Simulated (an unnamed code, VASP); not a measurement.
**One calculation of ZnGe2P6, two programs**

```
Ge P Zn
1.0
     3.44745    1.99039    3.93257
    -3.44745    1.99039    3.93257
     0.00000   -3.98078    3.93257
Ge P Zn
2 6 1
Direct
  0.22594 0.22594 0.22594
  0.77406 0.77406 0.77406
  0.79481 0.30802 0.79481
  0.79481 0.79481 0.30802
  0.30802 0.79481 0.79481
  0.20519 0.69198 0.20519
  0.69198 0.20519 0.20519
  0.20519 0.20519 0.69198
  0.50000 0.50000 0.50000
```

Alike in both runs: functional PBE; dispersion D3(BJ); k mesh 6 × 6 × 6; occupations gaussian, width 0.1 eV; no spin polarisation.

The unnamed code relaxed the structure, and its values are those at the end. VASP's run is a single point on that final structure, the one shown.

|  | VASP | unnamed code |
| --- | --- | --- |
| version | VASP 6.6.1 | unnamed code |
| potentials or method | VASP PAW PBE potentials, release 64 (Ge_d, P, Zn) | scalar-relativistic, plane waves, PAW |
| plane-wave cutoff (eV) | 520 | 420 |
| valence electrons in the cell | 70 | 70 |

VASP gave:

```
gap on the k mesh at the Fermi level (eV) : none
pressure (GPa)                            : -0.1
rms of the force components (eV/Å)        : 0.026
```

Q: Estimate the unnamed code's values.

A: gap on the k mesh at the Fermi level (eV): none; pressure (GPa): 0.0; rms of the force components (eV/Å): 0.002.

A gap of «none» marks a metal or a gap that the smearing closes.

Cost of the runs:

- unnamed code: 151 s of wall time on 2 threads of an Arm Neoverse V1, started by `dft run input.yaml --threads 2 --pin off --max-ram 5120MiB --backend cpu --events-out ev --progress --plain --runs-dir out`.

Each run was timed once on a host shared with other jobs, which can slow it. The unnamed code's time covers its whole relaxation, of 14 steps. The unnamed code was a development build.
